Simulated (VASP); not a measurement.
# HgSe2 (R-3m) in VASP: single point with HSE06

Aim: the single point of HgSe2 with HSE06.

Everything below comes from runs of VASP 6.6.1. Logs are shortened: lines on timing, memory, paths and dates and some standing lists are left out, and cuts for length are marked.

## 1. The cell of the first run

Symmetry: R-3m, No. 166, trigonal system. Conventional cell: a = 3.648 Å, b = 3.648 Å, c = 20.047 Å, α = 90.00°, β = 90.00°, γ = 120.00°. Within 3.5 Å of Se (site symmetry 3m) lie 3 Hg at 2.69 Å. Hg (site symmetry -3m) has 6 Se at 2.69 Å within 3.5 Å.

## 2. Single point, HSE06, non-collinear spin, zero start, spin-orbit coupling

POSCAR reads:

```
HgSe2
1.0
    0.9497330000     -3.5223210000      0.0000000000
    0.9497330000     -1.6331180000     -3.1208420000
    7.0065500000      0.0000000000      0.0000000000
Se Hg
2 1
Direct
    0.7500000000      0.7500000000      0.7500000000
    0.2500000000      0.2500000000      0.2500000000
    0.0000000000      0.0000000000      0.0000000000
```

INCAR.step1 reads:

```
SYSTEM = HgSe2
PREC = Accurate
ENCUT = 520
EDIFF = 1E-5
ISMEAR = -1
SIGMA = 0.0168
LREAL = .False.
LASPH = .True.
NELM = 150
ALGO = Normal
ISIF = 2
LWAVE = .True.
LCHARG = .False.
MAGMOM = 0 0 0 0 0 0 0 0 0
LORBIT = 11
LSORBIT = .True.
GGA_COMPAT = .False.
LORBMOM = .True.
GGA = PE
NBANDS = 37
KPAR = 4
```

INCAR.step2 reads:

```
SYSTEM = HgSe2
PREC = Accurate
ENCUT = 520
EDIFF = 1E-7
ISMEAR = -1
SIGMA = 0.0168
LREAL = .False.
LASPH = .True.
NELM = 150
ALGO = Normal
ISIF = 2
LWAVE = .False.
LCHARG = .False.
MAGMOM = 0 0 0 0 0 0 0 0 0
LORBIT = 11
LSORBIT = .True.
GGA_COMPAT = .False.
LORBMOM = .True.
GGA = PE
LHFCALC = .True.
HFSCREEN = 0.2079
PRECFOCK = Normal
ISTART = 1
NBANDS = 37
KPAR = 4
```

KPOINTS reads:

```
regular mesh
0
Gamma
  4 4 4
  0 0 0
```

Potentials or basis: VASP PAW PBE potentials, release 64 (Se, Hg).

The run is started by

```console
$ cat potpaw_PBE.64/Se/POTCAR potpaw_PBE.64/Hg/POTCAR > POTCAR
$ cp INCAR.step1 INCAR
$ mpirun -np 4 vasp_ncl > vasp.out
$ cp INCAR.step2 INCAR
$ mpirun -np 4 vasp_ncl > vasp.out
```

OUTCAR:

```text
SYSTEM = HgSe2
   PREC = Accurate
   ENCUT = 520
   EDIFF = 1E-7
   ISMEAR = -1
   LREAL = .False.
   LASPH = .True.
   NELM = 150
   ISIF = 2
   LORBIT = 11
   LSORBIT = .True.
   GGA = PE
   LHFCALC = .True.
   HFSCREEN = 0.2079
   PRECFOCK = Normal
   ISTART = 1

 ion  position               nearest neighbor table
   1  0.750  0.750  0.750-   3 2.69   3 2.69   3 2.69
   2  0.250  0.250  0.250-   3 2.69   3 2.69   3 2.69
   3  0.000  0.000  0.000-   1 2.69   2 2.69   1 2.69   2 2.69   1 2.69   2 2.69

  LATTYP: Found a trigonal (rhomboedric) cell.
 ALAT       =     7.0065524617
 COS(alpha) =     0.8644503658

  Lattice vectors:

 A1 = (   6.0568170000,   3.5223210000,   0.0000000000)
 A2 = (   6.0568170000,   1.6331180000,   3.1208420000)
 A3 = (   7.0065500000,   0.0000000000,   0.0000000000)

Analysis of symmetry for initial positions (statically):
=====================================================================
 Subroutine PRICEL returns:
 Original cell was already a primitive cell.

 Routine SETGRP: Setting up the symmetry group for a
 trigonal (rhombohedral) supercell.

 Subroutine GETGRP returns: Found 12 space group operations
 (whereof 12 operations were pure point group operations)
 out of a pool of 12 trial point group operations.

The static configuration has the point symmetry D_3d.

Analysis of symmetry for dynamics (positions and initial velocities):
=====================================================================
 Subroutine PRICEL returns:
 Original cell was already a primitive cell.

 Routine SETGRP: Setting up the symmetry group for a
 trigonal (rhombohedral) supercell.

 Subroutine GETGRP returns: Found 12 space group operations
 (whereof 12 operations were pure point group operations)
 out of a pool of 12 trial point group operations.

The dynamic configuration has the point symmetry D_3d.

Analysis of structural, dynamic, and magnetic symmetry:
=====================================================================
 Subroutine PRICEL returns:
 Original cell was already a primitive cell.

 Routine SETGRP: Setting up the symmetry group for a
 trigonal (rhombohedral) supercell.

 Subroutine GETGRP returns: Found 12 space group operations
 (whereof 12 operations were pure point group operations)
 out of a pool of 12 trial point group operations.

The overall configuration has the point symmetry D_3d.
[... 681 lines left out ...]
      6.67951     -3.86658     -2.34063        -0.212744     -0.057363     -0.034725
      2.22650     -1.28886     -0.78021         0.212744      0.057363      0.034725
      0.00000      0.00000      0.00000         0.000000      0.000000     -0.000000
 -----------------------------------------------------------------------------------
    total drift:                               -0.000000     -0.000000     -0.000000

  FREE ENERGIE OF THE ION-ELECTRON SYSTEM (eV)
  ---------------------------------------------------
  free  energy   TOTEN  =        -8.1411145281 eV

  energy  without entropy=       -8.1385274803  energy(sigma->0) =       -8.13982100

 orbital moment (x)

 # of ion     p       d       tot
 ----------------------------------------
  1        -0.000  -0.000  -0.000
  2        -0.000  -0.000  -0.000
  3         0.000   0.000   0.000
 ----------------------------------------
            0.000   0.000   0.000

 orbital moment (y)

 # of ion     p       d       tot
 ----------------------------------------
  1         0.000   0.000   0.000
  2         0.000   0.000   0.000
  3        -0.000   0.000   0.000
 ----------------------------------------
            0.000   0.000   0.000

 orbital moment (z)

 # of ion     p       d       tot
 ----------------------------------------
  1        -0.000  -0.000  -0.000
  2        -0.000  -0.000  -0.000
  3         0.000   0.000   0.000
 ----------------------------------------
           -0.000   0.000  -0.000

 Spin-Orbit-Coupling matrix elements

 Ion:    1  E_soc:     -0.0613927
 l=   1
     0.0000000    -0.0121000    -0.0092133
    -0.0121000     0.0000000    -0.0093499
    -0.0092133    -0.0093499     0.0000000
 l=   2
     0.0000000    -0.0000024     0.0000000    -0.0000025    -0.0000085
    -0.0000024     0.0000000    -0.0000075    -0.0000021    -0.0000020
     0.0000000    -0.0000075     0.0000000    -0.0000072     0.0000000
    -0.0000025    -0.0000021    -0.0000072     0.0000000    -0.0000010
    -0.0000085    -0.0000020     0.0000000    -0.0000010     0.0000000
 l=   3
     0.0000000     0.0000000     0.0000000     0.0000000     0.0000000     0.0000000     0.0000000
     0.0000000     0.0000000     0.0000000     0.0000000     0.0000000     0.0000000     0.0000000
     0.0000000     0.0000000     0.0000000     0.0000000     0.0000000     0.0000000     0.0000000
     0.0000000     0.0000000     0.0000000     0.0000000     0.0000000     0.0000000     0.0000000
[... 29 lines left out ...]
 l=   2
     0.0000000    -0.0136792     0.0000000    -0.0136227    -0.0549020
    -0.0136792     0.0000000    -0.0409562    -0.0134380    -0.0133392
     0.0000000    -0.0409562     0.0000000    -0.0412920     0.0000000
    -0.0136227    -0.0134380    -0.0412920     0.0000000    -0.0133488
    -0.0549020    -0.0133392     0.0000000    -0.0133488     0.0000000
 l=   3
     0.0000000     0.0000000     0.0000000     0.0000000     0.0000000     0.0000000     0.0000000
     0.0000000     0.0000000     0.0000000     0.0000000     0.0000000     0.0000000     0.0000000
     0.0000000     0.0000000     0.0000000     0.0000000     0.0000000     0.0000000     0.0000000
     0.0000000     0.0000000     0.0000000     0.0000000     0.0000000     0.0000000     0.0000000
     0.0000000     0.0000000     0.0000000     0.0000000     0.0000000     0.0000000     0.0000000
     0.0000000     0.0000000     0.0000000     0.0000000     0.0000000     0.0000000     0.0000000
     0.0000000     0.0000000     0.0000000     0.0000000     0.0000000     0.0000000     0.0000000

 total charge

# of ion       s       p       d       tot
------------------------------------------
    1        1.520   2.201   0.030   3.751
    2        1.520   2.201   0.030   3.751
    3        0.677   0.508   9.358  10.544
--------------------------------------------------
tot          3.718   4.910   9.417  18.045

 magnetization (x)

# of ion       s       p       d       tot
------------------------------------------
    1       -0.000  -0.000   0.000  -0.000
    2        0.000   0.000  -0.000  -0.000
    3        0.000   0.000   0.000   0.000
--------------------------------------------------
tot         -0.000  -0.000   0.000  -0.000

 magnetization (y)

# of ion       s       p       d       tot
------------------------------------------
    1        0.000   0.000  -0.000  -0.000
    2        0.000   0.000  -0.000  -0.000
    3        0.000   0.000   0.000   0.000
--------------------------------------------------
tot          0.000   0.000   0.000   0.000

 magnetization (z)

# of ion       s       p       d       tot
------------------------------------------
    1        0.000   0.000   0.000   0.000
    2        0.000   0.000  -0.000   0.000
    3        0.000   0.000   0.000   0.000
--------------------------------------------------
tot          0.000   0.000   0.000   0.000
```

Wall time 82 min (4 MPI ranks of Intel Xeon 6975P-C (Granite Rapids), shared host); peak memory 0.54 GiB.

What came out:

* Free energy: -8.1411 eV
* Pressure: 2.0 GPa
* Largest force: 0.223 eV/Å
* Net moment: 0.00 μB per cell
* Valence electrons inside the program's atomic spheres: Se 3.75; Hg 10.54

Forces on the atoms (eV/Å):
```
Se  -0.213 -0.057 -0.035
Se   0.213  0.057  0.035
Hg   0.000  0.000  0.000
```

Moments on the atoms (μB; x, y, z):
```
Se  0.00 0.00 0.00
Se  0.00 0.00 0.00
Hg  0.00 0.00 0.00
```

Caveat: the k points lie up to 0.50 Å⁻¹ apart; the PAW data sets were made with another functional, which shifts forces and pressure a little; this functional lacks dispersion, which binds layers or chains, so the pressure and a relaxed spacing across them are unreliable.
